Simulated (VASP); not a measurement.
A run of VASP 6.6.1 is set up as follows.

The input INCAR:

```
  ALGO = Normal
  EDIFF = 1E-6
  ENCUT = 400
  GGA = PE
  GGA_COMPAT = F
  ISIF = 2
  ISMEAR = 0
  LASPH = T
  LCHARG = T
  LELF = T
  LREAL = F
  LVHAR = T
  LWAVE = F
  NBANDS = 12
  NELM = 120
  PREC = Accurate
  SIGMA = 0.1
```

File KPOINTS:

```
k-points
0
Gamma
  10 10 10
```

POSCAR

```
Sc
1.0
    0.0000000000     -3.5382584052      0.0000000000
    3.5382584052      0.0000000000      0.0000000000
   -1.7691292026      1.7691292026      4.4632091491
Sc
1
Direct
    0.0000000000      0.0000000000      0.0000000000
```

Potentials or basis: VASP PAW PBE potentials, release 64 (Sc_sv).

The run is started by

```console
$ cat potpaw_PBE.64/Sc_sv/POTCAR > POTCAR
$ mpirun -np 1 vasp_std > vasp.out
```

Problem. Estimate the pressure.

Solution. -7.1 GPa.

Problem. Predict the band gap on the k mesh.

Solution. Zero (an odd number of electrons rules out a gap without spin polarisation).

Stress tensor (GPa, compression positive):
```
-7.56  0.00  0.00
 0.00 -7.56  0.00
 0.00  0.00 -6.06
```

The PBE single point behind this took 57 s of wall time on one MPI rank of Intel Xeon 8259CL. The host was shared with other jobs, which can slow a run.
